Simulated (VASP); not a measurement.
# In26As27 (a cell with a defect) in VASP: single point with PBE

Aim: the single point of In26As27 (a cell with a defect) with PBE.

All numbers are computed with VASP 6.6.1; they aren't measurements. Logs are shortened: lines on timing, memory, paths and dates and some standing lists are left out, and cuts for length are marked.

## Step 1: The cell of the first run

The cell holds a defect, 53 atoms: a = 12.804 Å, b = 12.804 Å, c = 12.804 Å, α = 60.00°, β = 60.00°, γ = 60.00°.

## Step 2: Single point, PBE (atoms taken out, then relaxed in part)

Contents of INCAR:

```
PREC = Accurate
ENCUT = 520
EDIFF = 1E-6
ISMEAR = -1
SIGMA = 0.01
LREAL = Auto
LASPH = True
NELM = 60
ALGO = Normal
ISIF = 2
LWAVE = False
LCHARG = False
GGA = PE
NELECT = 476.0
NBANDS = 268
LUSENCCL = False
```

Contents of KPOINTS:

```
regular mesh
0
Gamma
  2 2 2
```

Contents of POSCAR:

```
In26As27
1.0
    0.0000000000      9.0540000000      9.0540000000
    9.0540000000      0.0000000000      9.0540000000
    9.0540000000      9.0540000000      0.0000000000
In As
26 27
Direct
    0.0060775989      0.0060775989      0.3158905151
    0.0060775989      0.0060775989      0.6719542872
    0.0060775989      0.3158905151      0.0060775989
    0.0028749827      0.3323750058      0.3323750058
    0.0060775989      0.3158905151      0.6719542872
    0.0060775989      0.6719542872      0.0060775989
    0.0060775989      0.6719542872      0.3158905151
    0.0017803549      0.6660732150      0.6660732150
    0.3158905151      0.0060775989      0.0060775989
    0.3323750058      0.0028749827      0.3323750058
    0.3158905151      0.0060775989      0.6719542872
    0.3323750058      0.3323750058      0.0028749827
    0.3323750058      0.3323750058      0.3323750058
    0.3315127493      0.3315127493      0.6684872507
    0.3158905151      0.6719542872      0.0060775989
    0.3315127493      0.6684872507      0.3315127493
    0.3315127493      0.6684872507      0.6684872507
    0.6719542872      0.0060775989      0.0060775989
    0.6719542872      0.0060775989      0.3158905151
    0.6660732150      0.0017803549      0.6660732150
    0.6719542872      0.3158905151      0.0060775989
    0.6684872507      0.3315127493      0.3315127493
    0.6684872507      0.3315127493      0.6684872507
    0.6660732150      0.6660732150      0.0017803549
    0.6684872507      0.6684872507      0.3315127493
    0.6660732150      0.6660732150      0.6660732150
    0.0681970839      0.0681970839      0.0681970839
    0.0811632801      0.0811632801      0.4188367199
    0.0681970839      0.0681970839      0.7954087484
    0.0811632801      0.4188367199      0.0811632801
    0.0811632801      0.4188367199      0.4188367199
    0.0806060147      0.4149464784      0.7522237534
    0.0681970839      0.7954087484      0.0681970839
    0.0806060147      0.7522237534      0.4149464784
    0.0806060147      0.7522237534      0.7522237534
    0.4188367199      0.0811632801      0.0811632801
    0.4188367199      0.0811632801      0.4188367199
    0.4149464784      0.0806060147      0.7522237534
    0.4188367199      0.4188367199      0.0811632801
    0.4165549110      0.4165549110      0.4165549110
    0.4165549110      0.4165549110      0.7503352669
    0.4149464784      0.7522237534      0.0806060147
    0.4165549110      0.7503352669      0.4165549110
    0.4149464784      0.7522237534      0.7522237534
    0.7954087484      0.0681970839      0.0681970839
    0.7522237534      0.0806060147      0.4149464784
    0.7522237534      0.0806060147      0.7522237534
    0.7522237534      0.4149464784      0.0806060147
    0.7503352669      0.4165549110      0.4165549110
    0.7522237534      0.4149464784      0.7522237534
    0.7522237534      0.7522237534      0.0806060147
    0.7522237534      0.7522237534      0.4149464784
    0.7500000000      0.7500000000      0.7500000000
```

Potentials or basis: VASP PAW PBE potentials, release 64 (In_d, As).

On the command line:

```
$ cat potpaw_PBE.64/In_d/POTCAR potpaw_PBE.64/As/POTCAR > POTCAR
$ mpirun -np 1 vasp_std > vasp.out
```

OUTCAR:

```text
PREC = Accurate
   ENCUT = 520
   EDIFF = 1E-6
   ISMEAR = -1
   LREAL = Auto
   LASPH = True
   NELM = 60
   ISIF = 2
   GGA = PE
   NELECT = 476.0

 ion  position               nearest neighbor table
   1  0.006  0.006  0.316-  27 2.63  28 2.65  34 2.66  46 2.66   3 3.97   9 3.97
   2  0.006  0.006  0.672-  29 2.63  28 2.65  35 2.66  47 2.66   5 3.97  11 3.97
   3  0.006  0.316  0.006-  27 2.63  30 2.65  32 2.66  48 2.66   1 3.97   9 3.97
   4  0.003  0.332  0.332-  31 2.63  28 2.63  30 2.63  49 2.64
   5  0.006  0.316  0.672-  29 2.63  31 2.65  32 2.66  50 2.66   2 3.97  11 3.97
   6  0.006  0.672  0.006-  33 2.63  30 2.65  35 2.66  51 2.66   7 3.97  15 3.97
   7  0.006  0.672  0.316-  33 2.63  31 2.65  34 2.66  52 2.66   6 3.97  15 3.97
   8  0.002  0.666  0.666-  32 2.63  34 2.63  35 2.63  53 2.63
   9  0.316  0.006  0.006-  27 2.63  36 2.65  38 2.66  42 2.66   1 3.97   3 3.97
  10  0.332  0.003  0.332-  37 2.63  28 2.63  36 2.63  43 2.64
  11  0.316  0.006  0.672-  29 2.63  37 2.65  38 2.66  44 2.66   2 3.97   5 3.97
  12  0.332  0.332  0.003-  39 2.63  36 2.63  30 2.63  41 2.64
  13  0.332  0.332  0.332-  31 2.63  37 2.63  39 2.63  40 2.64
  14  0.332  0.332  0.668-  32 2.62  38 2.62  41 2.63  40 2.63
  15  0.316  0.672  0.006-  33 2.63  39 2.65  42 2.66  44 2.66   6 3.97   7 3.97
  16  0.332  0.668  0.332-  42 2.62  34 2.62  43 2.63  40 2.63
  17  0.332  0.668  0.668-  44 2.62  35 2.62  43 2.63  41 2.63
[... 22 lines left out ...]
  40  0.417  0.417  0.417-  14 2.63  16 2.63  22 2.63  13 2.64
  41  0.417  0.417  0.750-  14 2.63  17 2.63  23 2.63  12 2.64
  42  0.415  0.752  0.081-  16 2.62  24 2.63  15 2.66   9 2.66
  43  0.417  0.750  0.417-  16 2.63  17 2.63  25 2.63  10 2.64
  44  0.415  0.752  0.752-  17 2.62  26 2.63  11 2.66  15 2.66
  45  0.795  0.068  0.068-  19 2.63  21 2.63  18 2.63
  46  0.752  0.081  0.415-  22 2.62  20 2.63  19 2.66   1 2.66
  47  0.752  0.081  0.752-  23 2.62  20 2.63   2 2.66  18 2.66
  48  0.752  0.415  0.081-  22 2.62  24 2.63  21 2.66   3 2.66
  49  0.750  0.417  0.417-  22 2.63  23 2.63  25 2.63   4 2.64
  50  0.752  0.415  0.752-  23 2.62  26 2.63   5 2.66  21 2.66
  51  0.752  0.752  0.081-  25 2.62  24 2.63   6 2.66  18 2.66
  52  0.752  0.752  0.415-  25 2.62  26 2.63   7 2.66  19 2.66
  53  0.750  0.750  0.750-   8 2.63  20 2.63  24 2.63  26 2.63

  LATTYP: Found a face centered cubic cell.
 ALAT       =    18.1080000000

  Lattice vectors:

 A1 = (   0.0000000000,   9.0540000000,   9.0540000000)
 A2 = (   9.0540000000,   0.0000000000,   9.0540000000)
 A3 = (   9.0540000000,   9.0540000000,   0.0000000000)

Analysis of symmetry for initial positions (statically):
=====================================================================
 Subroutine PRICEL returns:
 Original cell was already a primitive cell.

 Routine SETGRP: Setting up the symmetry group for a
 face centered cubic supercell.

 Subroutine GETGRP returns: Found 24 space group operations
 (whereof 24 operations were pure point group operations)
 out of a pool of 48 trial point group operations.

The static configuration has the point symmetry T_d .

Analysis of symmetry for dynamics (positions and initial velocities):
=====================================================================
 Subroutine PRICEL returns:
 Original cell was already a primitive cell.

 Routine SETGRP: Setting up the symmetry group for a
 face centered cubic supercell.

 Subroutine GETGRP returns: Found 24 space group operations
 (whereof 24 operations were pure point group operations)
 out of a pool of 48 trial point group operations.

The dynamic configuration has the point symmetry T_d .

 Subroutine INISYM returns: Found 24 space group operations
 (whereof 24 operations are pure point group operations),
 and found     1 'primitive' translations

----------------------------------------------------------------------------------------

                                     Primitive cell

  volume of cell :    1484.4018

  direct lattice vectors                    reciprocal lattice vectors
     0.000000000  9.054000000  9.054000000    -0.055224210  0.055224210  0.055224210
     9.054000000  0.000000000  9.054000000     0.055224210 -0.055224210  0.055224210
     9.054000000  9.054000000  0.000000000     0.055224210  0.055224210 -0.055224210

  length of vectors
    12.804289594 12.804289594 12.804289594     0.095651138  0.095651138  0.095651138

  position of ions in fractional coordinates (direct lattice)
     0.006077599  0.006077599  0.315890515
     0.006077599  0.006077599  0.671954287
     0.006077599  0.315890515  0.006077599
     0.002874983  0.332375006  0.332375006
     0.006077599  0.315890515  0.671954287
     0.006077599  0.671954287  0.006077599
[... 45 lines left out ...]
     0.752223753  0.752223753  0.414946478
     0.750000000  0.750000000  0.750000000

  ion indices of the primitive-cell ions
   primitive index   ion index
                 1           1
                 2           2
                 3           3
                 4           4
                 5           5
                 6           6
[... 45 lines left out ...]
                52          52
                53          53

----------------------------------------------------------------------------------------

 KPOINTS: regular mesh

Automatic generation of k-mesh.
 Grid dimensions read from file:
 generate k-points for:    2    2    2

 Generating k-lattice:

  Cartesian coordinates                     Fractional coordinates (reciprocal lattice)
    -0.027612105  0.027612105  0.027612105     0.500000000  0.000000000  0.000000000
     0.027612105 -0.027612105  0.027612105     0.000000000  0.500000000  0.000000000
     0.027612105  0.027612105 -0.027612105     0.000000000  0.000000000  0.500000000

  Length of vectors
     0.047825569  0.047825569  0.047825569

  Shift w.r.t. Gamma in fractional coordinates (k-lattice)
     0.000000000  0.000000000  0.000000000

 Subroutine IBZKPT returns following result:
 ===========================================

 Found      3 irreducible k-points:

 Following reciprocal coordinates:
            Coordinates               Weight
  0.000000  0.000000  0.000000      1.000000
  0.500000  0.000000  0.000000      4.000000
  0.500000  0.500000  0.000000      3.000000
   k-points           NKPTS =      3   k-points in BZ     NKDIM =      3   number of bands    NBANDS=    268
   number of dos      NEDOS =    301   number of ions     NIONS =     53
   total plane-waves  NPLWV = 884736
   dimension x,y,z NGX =    96 NGY =   96 NGZ =   96
   dimension x,y,z NGXF=   192 NGYF=  192 NGZF=  192
   ions per type =              26  27
   NGX,Y,Z   is equivalent  to a cutoff of  12.46, 12.46, 12.46 a.u.
   NGXF,Y,Z  is equivalent  to a cutoff of  24.93, 24.93, 24.93 a.u.
 SYSTEM =  unknown system
   PREC   = accura    normal or accurate (medium, high low for compatibility)
   ISTART =      0    job   : 0-new  1-cont  2-samecut
   ICHARG =      2    charge: 1-file 2-atom 10-const
   ISPIN  =      1    spin polarized calculation?
   LNONCOLLINEAR =      F non collinear calculations
   LSORBIT =      F    spin-orbit coupling
   LASPH  =      T    aspherical Exc in radial PAW
   ENCUT  =  520.0 eV  38.22 Ry    6.18 a.u.  23.81 23.81 23.81*2*pi/ulx,y,z
   NELM   =     60;   NELMIN=  2; NELMDL= -5     # of ELM steps
   EDIFF  = 0.1E-05   stopping-criterion for ELM
   LREAL  =      T    real-space projection
   EDIFFG = 0.1E-04   stopping-criterion for IOM
   NSW    =      0    number of steps for IOM
   IBRION =     -1    ionic relax: 0-MD 1-quasi-New 2-CG
   NFREE  =      0    steps in history (QN), initial steepest desc. (CG)
   ISIF   =      2    stress and relaxation
   ISYM   =      2    0-nonsym 1-usesym 2-fastsym
   POTIM  = 0.5000    time-step for ionic-motion
   TEBEG  =    0.0;   TEEND  =   0.0 temperature during run
   PSTRESS=    0.0 pullay stress
   NELECT =     476.0000    total number of electrons
   NUPDOWN=      -1.0000    fix difference up-down
   EMIN   =  10.00;   EMAX   =-10.00  energy-range for DOS
   EFERMI =   0.00;   METHOD = LEGACY
   ISMEAR =    -1;   SIGMA  =   0.01  broadening in eV -4-tet -1-fermi 0-gaus
   EFERMI_NEDOS =   21; number of points for ismear=-14 and -15
   IALGO  =     38    algorithm
   IMIX   =      4    mixing-type and parameters
     AMIX     =   0.40;   BMIX     =  1.00
     AMIX_MAG =   1.60;   BMIX_MAG =  1.00
  volume/ion in A,a.u.               =      28.01       189.00
  Fermi-wavevector in a.u.,A,eV,Ry     =   1.120538  2.117510 17.083554  1.255606
  Thomas-Fermi vector in A             =   2.257185
   LORBIT       =      0    0 simple, 1 ext, 2 COOP (PROOUT), +10 PAW based schemes
   GGA     = PE    functional components
   LHFCALC =     F    Hartree Fock is set to
   AEXX    =    0.0000 exact exchange contribution
   IVDW    =     0    specifies the selected vdW correction
   LEPSILON=     F    determine dielectric tensor
   LRPA    =     F    only Hartree local field effects (RPA)
 non-spin polarized calculation
  energy-cutoff  :      520.00
  volume of cell :     1484.40
 maximum number of plane-waves:     40026
 NGX is ok and might be reduce to    96

 number of electron     475.9999989 magnetization

 Free energy of the ion-electron system (eV)
  ---------------------------------------------------
  ext. energy  EPLUGINS =         0.00000000
  ---------------------------------------------------
  free energy    TOTEN  =      -188.76443185 eV

  energy without entropy =     -188.75965782  energy(sigma->0) =     -188.76204483

 E-fermi :   4.4627     XC(G=0):  -9.0995

 val. band max:        4.4557925690   @ k =   0.0000   0.0000   0.0000
 cond. band min:       5.3270716562   @ k =   0.5000   0.0000   0.0000
 fundamental gap:      0.8712790871
 Fermi energy:         4.4627240242

 k-point     1 :       0.0000    0.0000    0.0000
  band No.  band energies     occupation
      1     -10.2348      2.00000
      2     -10.2273      2.00000
      3     -10.2273      2.00000
      4     -10.2273      2.00000
      5     -10.2080      2.00000
      6     -10.2048      2.00000
[... 748 lines left out ...]
    249       6.6032      0.00000
    250       6.6426      0.00000
 [bands above 250 left out]

------------------------ aborting loop because EDIFF is reached ----------------------------------------

  FORCE on cell =-STRESS in cart. coord.  units (eV):
  Direction    XX          YY          ZZ          XY          YZ          ZX
  --------------------------------------------------------------------------------------
  -------------------------------------------------------------------------------------
  Total       54.1848724     54.1848724     54.1848724      0.0000000     -0.0000000      0.0000000
  in kB       58.4840138     58.4840138     58.4840138      0.0000000     -0.0000000      0.0000000
  external PRESSURE =      58.4840138 kB  Pullay stress =       0.0000000 kB

 VOLUME and BASIS-vectors are now :
 -----------------------------------------------------------------------------
  energy-cutoff  :      520.00
  volume of cell :     1484.40
      direct lattice vectors                 reciprocal lattice vectors
     0.000000000  9.054000000  9.054000000    -0.055224210  0.055224210  0.055224210
     9.054000000  0.000000000  9.054000000     0.055224210 -0.055224210  0.055224210
     9.054000000  9.054000000  0.000000000     0.055224210  0.055224210 -0.055224210

 POSITION                                       TOTAL-FORCE (eV/Angst)
 -----------------------------------------------------------------------------------
      2.91510      2.91510      0.11005        -0.005940     -0.005940     -0.000108
      6.13890      6.13890      0.11005         0.005940      0.005940     -0.000108
      2.91510      0.11005      2.91510        -0.005940     -0.000108     -0.005940
      6.01865      3.03535      3.03535        -0.001200      0.001200      0.001200
      8.94395      6.13890      2.91510         0.000108      0.005940     -0.005940
      6.13890      0.11005      6.13890         0.005940     -0.000108      0.005940
[... 45 lines left out ...]
     10.56756     10.56756     13.62127         0.003384      0.003384      0.013994
     13.58100     13.58100     13.58100        -0.000000     -0.000000     -0.000000
 -----------------------------------------------------------------------------------
    total drift:                               -0.000000     -0.000000      0.000001

  FREE ENERGIE OF THE ION-ELECTRON SYSTEM (eV)
  ---------------------------------------------------
  free  energy   TOTEN  =      -188.7644318467 eV

  energy  without entropy=     -188.7596578216  energy(sigma->0) =     -188.76204483
```

Run time: 2.7 min. Hardware: 1 × NVIDIA H100 80GB with 1 thread of AMD EPYC 7R13 (Zen 3), shared host; peak memory 2.5 GiB.

Results:

```
Free energy   : -188.7644 eV
Largest force : 0.037 eV/Å
```

Forces in eV/Å, atoms in the order of the input:
```
In  -0.006 -0.006  0.000
In   0.006  0.006  0.000
In  -0.006  0.000 -0.006
In  -0.001  0.001  0.001
In   0.000  0.006 -0.006
In   0.006  0.000  0.006
In   0.000 -0.006  0.006
In  -0.003  0.003  0.003
In   0.000 -0.006 -0.006
In   0.001 -0.001  0.001
In   0.006  0.000 -0.006
In   0.001  0.001 -0.001
In  -0.001 -0.001 -0.001
In   0.000  0.000  0.000
In   0.006 -0.006  0.000
In   0.000  0.000  0.000
In   0.000  0.000  0.000
In   0.000  0.006  0.006
In  -0.006  0.000  0.006
In   0.003 -0.003  0.003
In  -0.006  0.006  0.000
In   0.000  0.000  0.000
In   0.000  0.000  0.000
In   0.003  0.003 -0.003
In   0.000  0.000  0.000
In  -0.003 -0.003 -0.003
As   0.021  0.021  0.021
As   0.000  0.000 -0.004
As  -0.021 -0.021  0.021
As   0.000 -0.004  0.000
As   0.004  0.000  0.000
As   0.003 -0.003 -0.014
As  -0.021  0.021 -0.021
As   0.003 -0.014 -0.003
As   0.014 -0.003 -0.003
As  -0.004  0.000  0.000
As   0.000  0.004  0.000
As  -0.003  0.003 -0.014
As   0.000  0.000  0.004
As   0.003  0.003  0.003
As  -0.003 -0.003  0.003
As  -0.003 -0.014  0.003
As  -0.003  0.003 -0.003
As   0.014  0.003  0.003
As   0.021 -0.021 -0.021
As  -0.014  0.003 -0.003
As  -0.003  0.014 -0.003
As  -0.014 -0.003  0.003
As   0.003 -0.003 -0.003
As   0.003  0.014  0.003
As  -0.003 -0.003  0.014
As   0.003  0.003  0.014
As   0.000  0.000  0.000
```

Caveat: the cell carries a net charge on a neutralising background, which shifts energy and pressure; the cell differs from its parent crystal (atoms taken out, then relaxed in part); the cell is charged against a uniform background, so pressure and absolute levels hang on convention; spin-orbit coupling is left out, which moves the levels of the heavy elements.
